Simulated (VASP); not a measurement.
A run of VASP 6.6.1 is set up as follows.

File INCAR:

```
  ALGO = Normal
  EDIFF = 1E-7
  ENCUT = 520
  GGA = PS
  ISIF = 2
  ISMEAR = 0
  LASPH = T
  LCHARG = F
  LREAL = F
  LWAVE = F
  NBANDS = 41
  NELM = 100
  PREC = Accurate
  SIGMA = 0.05
```

KPOINTS

```
k-points
0
Gamma
  6 6 6
```

POSCAR

```
AlGa3N4
1.0
    4.4676279261      0.0000000000      0.0000000000
    0.0000000000      4.4676279261      0.0000000000
    0.0000000000      0.0000000000      4.4676279261
Al Ga N
1 3 4
Direct
    0.0000000000      0.0000000000      0.0000000000
    0.5000000000      0.5000000000      0.0000000000
    0.5000000000      0.0000000000      0.5000000000
    0.0000000000      0.5000000000      0.5000000000
    0.7550309220      0.7965776965      0.2034223035
    0.7550309220      0.2449690780      0.7550309220
    0.2449690780      0.7550309220      0.7550309220
    0.2449690780      0.2449690780      0.2449690780
```

Potentials or basis: VASP PAW PBE potentials, release 64 (Al, Ga_d, N).

Run with:

```sh
$ cat potpaw_PBE.64/Al/POTCAR potpaw_PBE.64/Ga_d/POTCAR potpaw_PBE.64/N/POTCAR > POTCAR
$ mpirun -np 1 vasp_std > vasp.out
```

(1) Estimate the largest force.

(2) Estimate the band gap on the k mesh.

(3) Predict the pressure.

Answers

(1) 5.848 eV/Å.

(2) 2.17 eV.

(3) 2.2 GPa.

Caveat: the cell differs from its parent crystal (atom 5 (N) moved +0.263 Å towards its neighbour atom 6 (N) at 3.096 Å); the PAW data sets were made with another functional, which shifts forces and pressure a little.

The PBEsol single point behind this (8 atoms in its input) took 6.1 min on one MPI rank of Intel Xeon Platinum 8488C (Sapphire Rapids). The host was shared, so the time is rough.
